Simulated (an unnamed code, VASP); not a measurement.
Two plane-wave programs on La2ZrO3

The input INCAR:

```
SYSTEM = La2ZrO3
  ALGO = Normal
  EDIFF = 1E-6
  EDIFFG = -0.04
  ENCUT = 600
  GGA = PE
  IBRION = 2
  ISIF = 3
  ISMEAR = 0
  LASPH = .TRUE.
  LCHARG = .FALSE.
  LREAL = .FALSE.
  LWAVE = .FALSE.
  NELM = 60
  NSW = 90
  PREC = Accurate
  SIGMA = 0.1
```

Contents of KPOINTS:

```
k-points
0
G
  6 6 2
  0 0 0
```

File POSCAR:

```
La2ZrO3
1.0
    1.8595131953     -6.5814089934      0.0000000000
    1.8595131953      6.5814089934      0.0000000000
    0.0000000000      0.0000000000      7.9720558135
La Zr O
2 1 3
Direct
    0.8932715005      0.1067284995      0.0000000000
    0.1067284995      0.8932715005      0.0000000000
    0.0000000000      0.0000000000      0.5000000000
    0.5000000000      0.5000000000      0.1532768137
    0.5000000000      0.5000000000      0.8467231863
    0.5000000000      0.5000000000      0.5000000000
```

Input for the unnamed code:

```yaml
crystal:
  lattice:
    - [1.8595131953, -6.5814089934, 0.0]
    - [1.8595131953, 6.5814089934, 0.0]
    - [0.0, 0.0, 7.9720558135]
  atoms:
    - { symbol: La, position: [0.8932715005, 0.1067284995, 0.0] }
    - { symbol: La, position: [0.1067284995, 0.8932715005, 0.0] }
    - { symbol: Zr, position: [0.0, 0.0, 0.5] }
    - { symbol: O, position: [0.5, 0.5, 0.1532768137] }
    - { symbol: O, position: [0.5, 0.5, 0.8467231863] }
    - { symbol: O, position: [0.5, 0.5, 0.5] }
basis:
  ecutwfc: 420
kpoints:
  mp_grid: { grid: [6, 6, 2] }
hamiltonian:
  xc: pbe
scf:
  occupations: { method: gaussian, width: 0.1 }
  lower_state_search: "off"
output:
  forces: true
  stress: true
  eigenvalues: true
relax:
  adjacent_minimum: "off"
  f_tol: 0.04
  max_steps: 70
  cell: { stress_tol: 0.4 }
```

Alike in both runs: task relaxation of cell and atoms; functional PBE; k mesh 6 × 6 × 2; occupations gaussian, width 0.1 eV; no spin polarisation.

|  | VASP | unnamed code |
| --- | --- | --- |
| version | VASP 6.6.1 | unnamed code |
| potentials or method | VASP PAW PBE potentials, release 64 (La, Zr_sv, O) | scalar-relativistic, plane waves, PAW |
| plane-wave cutoff (eV) | 600 | 420 |
| valence electrons in the cell | 52 | 52 |

|  | VASP | unnamed code | unnamed code less VASP |
| --- | --- | --- | --- |
| gap on the k mesh at the Fermi level, each at its own relaxed structure (eV) | none | none | - |
| relaxed volume (Å³/atom) | 32.42 | 32.59 | +0.174 |
| relaxed length of the cell vector where the two differ most in proportion (Å) | 7.919 | 7.953 | +0.0340 |

A gap of «none» marks a metal or a gap that the smearing closes.

The k mesh is coarse, so the values compare programs but aren't converged. Neither program's run includes spin-orbit coupling.

Run times:

|  | unnamed code | VASP |
| --- | --- | --- |
| wall time | 55 s | not given |
| run on | 1 thread | 1 core |
| processor | Arm Neoverse V1 | Intel Xeon Platinum 8259CL (Skylake/Cascade Lake) |
| launch command | `dft run input.yaml --threads 1 --pin off --max-ram 2560MiB --backend cpu --events-out ev --progress --plain --runs-dir out` | `mpirun -np 1 vasp_std > vasp.out` |

Each run was timed once on a shared host, so it is rough. The unnamed code's time covers its whole relaxation, of 4 steps. The unnamed code was a development build.
